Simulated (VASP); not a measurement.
Wanted: the native input for a VASP 6.6.1 run.

```
Task                   : single point
Functional             : PBE
Potentials or basis    : VASP PAW PBE potentials, release 64 (N, In_d, As)
Cutoff                 : 520 eV
k mesh                 : 6 × 6 × 4
Occupations            : fermi-dirac, width 0.02 eV
Spin                   : no spin polarisation
Dipole correction      : no
Further INCAR settings : ALGO = Normal; EDIFF = 1e-07; NBANDS = 26
```

The structure of In2AsN lies in POSCAR:

```
In2AsN
1.0
    3.9675416311      0.0000000000      0.0000000000
    0.0000000000      3.9675416311      0.0000000000
    0.0000000000      0.0000000000      5.6065094985
N In As
1 2 1
Direct
    0.0000000000      0.0000000000      0.0000000000
    0.0000000000      0.5000000000      0.7999857405
    0.5000000000      0.0000000000      0.2000142595
    0.5000000000      0.5000000000      0.5000000000
```

The input as run:

INCAR

```
PREC     = Accurate       # precision mode
ENCUT    = 520            # plane-wave cutoff, eV
EDIFF    = 1E-7           # SCF threshold, eV
ISMEAR   = -1             # smearing method
SIGMA    = 0.02           # smearing width, eV
LREAL    = False          # projectors in reciprocal space
LASPH    = True           # aspherical terms in the spheres
NELM     = 100            # most SCF steps
ALGO     = Normal         # electronic algorithm
ISIF     = 2              # what is computed and relaxed
LWAVE    = False          # write WAVECAR
LCHARG   = False          # write CHGCAR
GGA      = PE             # functional
NBANDS   = 26             # bands
```

KPOINTS

```
regular mesh
0
Gamma
  6 6 4
```

Potentials or basis: VASP PAW PBE potentials, release 64 (N, In_d, As).

Command:

```sh
$ cat potpaw_PBE.64/N/POTCAR potpaw_PBE.64/In_d/POTCAR potpaw_PBE.64/As/POTCAR > POTCAR
$ mpirun -np 1 vasp_std > vasp.out
```

It gave:

- Pressure: 0.1 GPa
- Largest force: 0.007 eV/Å
- Band gap on the k mesh: zero (filled and empty bands touch)

Caveat: semilocal functionals underestimate gaps, and a narrow one can read as zero; spin-orbit coupling is left out, which moves the levels of the heavy elements.

It took 32 s on 1 thread of Intel(R) Xeon(R) 6975P-C (Granite Rapids), on a shared host, peak memory 0.22 GiB.
